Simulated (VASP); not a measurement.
A run of VASP 6.6.1 is set up as follows.

File INCAR:

```
SYSTEM = ZnS
ALGO = Normal
EDIFF = 1E-8
ENCUT = 600
GGA = PS
IBRION = 6
ISIF = 3
ISMEAR = 0
LASPH = .TRUE.
LCHARG = .TRUE.
LREAL = .FALSE.
LWAVE = .FALSE.
NELM = 60
NFREE = 2
NSW = 1
POTIM = 0.015
PREC = Accurate
SIGMA = 0.01
```

KPOINTS

```
k-points
0
G
  8 8 8
  0 0 0
```

POSCAR

```
ZnS
1.0
    0.0000000000      2.6671900989      2.6671900989
    2.6671900989      0.0000000000      2.6671900989
    2.6671900989      2.6671900989      0.0000000000
Zn S
1 1
Direct
    0.7500000000      0.7500000000      0.7500000000
    0.0000000000      0.0000000000      0.0000000000
```

Potentials or basis: VASP PAW PBE potentials, release 64 (Zn, S).

Run with:

```console
$ cat potpaw_PBE.64/Zn/POTCAR potpaw_PBE.64/S/POTCAR > POTCAR
$ mpirun -np 1 vasp_std > vasp.out
```

Problem. Estimate the elastic constants C11, C12, C44.

Solution. 112, 70, 49 GPa.

Problem. Predict the Voigt bulk modulus.

Solution. 84 GPa.

Problem. What does it give for the highest phonon frequency at Γ, LO-TO splitting left out?

Solution. 286 cm⁻¹.

Clamped-ion elastic tensor (GPa):
```
112  70  70   0   0   0
 70 112  70   0   0   0
 70  70 112   0   0   0
  0   0   0  77   0   0
  0   0   0   0  77   0
  0   0   0   0   0  77
```

Pressure term: the cell is under a pressure of 1.2 GPa, the mean of the first three numbers on OUTCAR's first "in kB" line. By the convention of its IBRION = 6 tables, VASP leaves the pressure out of the nine constants of the upper-left block (C11, C12, …, C33). The slopes of stress against strain, which give the moduli and decide stability, include it. So 1.2 GPa was added to those nine, and the others, such as C44, are unchanged. That makes C11 112 GPa in place of 111, and the Voigt bulk modulus 84 GPa in place of 83.

Caveat: the cell is under stress, which shifts elastic constants; the PAW data sets were made with another functional, which shifts forces and pressure a little.

The PBEsol elastic-constant run behind this (2 atoms in its input) took 17 min on one MPI rank of virtual AMD Turin. The host was shared with other jobs.
